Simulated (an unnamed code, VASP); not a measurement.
**One calculation of Al, two programs**

File POSCAR:

```
Al
1.0
   -0.1011990000      2.0239800000      2.0239800000
    2.0239800000     -0.1011990000      2.0239800000
    1.9227810000      1.9227810000      0.0000000000
Al
1
Direct
    0.0000000000      0.0000000000      0.0000000000
```

INCAR.step1

```
SYSTEM = Al
  PREC = Accurate
  ENCUT = 520
  ISMEAR = 0
  SIGMA = 0.15
  LREAL = .False.
  LASPH = .True.
  NELM = 60
  NBANDS = 8
  GGA = PE
  ALGO = Normal
  EDIFF = 1E-4
  LWAVE = .True.
  LCHARG = .False.
```

INCAR.step2

```
SYSTEM = Al
  PREC = Accurate
  ENCUT = 520
  EDIFF = 1E-6
  ISMEAR = 0
  SIGMA = 0.15
  LREAL = .False.
  LASPH = .True.
  NELM = 60
  ALGO = Normal
  ISIF = 2
  LWAVE = .False.
  LCHARG = .False.
  METAGGA = R2SCAN
  LMIXTAU = .True.
  NBANDS = 8
  ISTART = 1
```

Contents of KPOINTS:

```
Automatic mesh
0
Gamma
  20 20 20
  0 0 0
```

Input for the unnamed code:

```yaml
crystal:
  lattice:
    - [-0.101199, 2.02398, 2.02398]
    - [2.02398, -0.101199, 2.02398]
    - [1.922781, 1.922781, 0.0]
  atoms:
    - { symbol: Al, position: [0.0, 0.0, 0.0] }
basis:
  ecutwfc: 500
kpoints:
  mp_grid: { grid: [20, 20, 20] }
hamiltonian:
  xc: r2scan
scf:
  occupations: { method: gaussian, width: 0.15 }
output:
  forces: true
  stress: true
  eigenvalues: true
```

Change from the starting cell: strain -0.1000 x Voigt [0, 0, 0, 0, 0, 1], atoms carried along.

Alike in both runs: task single point; functional r2SCAN; k mesh 20 × 20 × 20; occupations gaussian, width 0.15 eV; no spin polarisation.

|  | VASP | unnamed code |
| --- | --- | --- |
| version | VASP 6.6.1 | unnamed code |
| potentials or method | VASP PAW PBE potentials, release 64 (Al) | scalar-relativistic, plane waves, PAW |
| plane-wave cutoff (eV) | 520 | 500 |
| valence electrons in the cell | 3 | 3 |

```tsv
	VASP	unnamed code	unnamed code less VASP
gap on the k mesh at the Fermi level (eV)	none	none	-
pressure (GPa)	-2.6	-2.3	+0.29
traceless stress, the component that is largest in VASP (GPa)	4.10	4.12	+0.022
```

VASP's potentials were made for PBE, not for r2SCAN. A gap of «none» marks a metal or a gap that the smearing closes. With one functional, cell and mesh, what is left measures potentials, basis and numerics.

Cost of the runs:

- unnamed code: 17 s of wall time on 1 thread of an Arm Neoverse V1, started by `dft run input.yaml --threads 1 --pin off --max-ram 2560MiB --backend cpu --events-out ev --progress --plain --runs-dir out`.

Each time is that of a single run on a shared host, so it is rough. A time includes anything else that the run computed. The unnamed code was a development build.
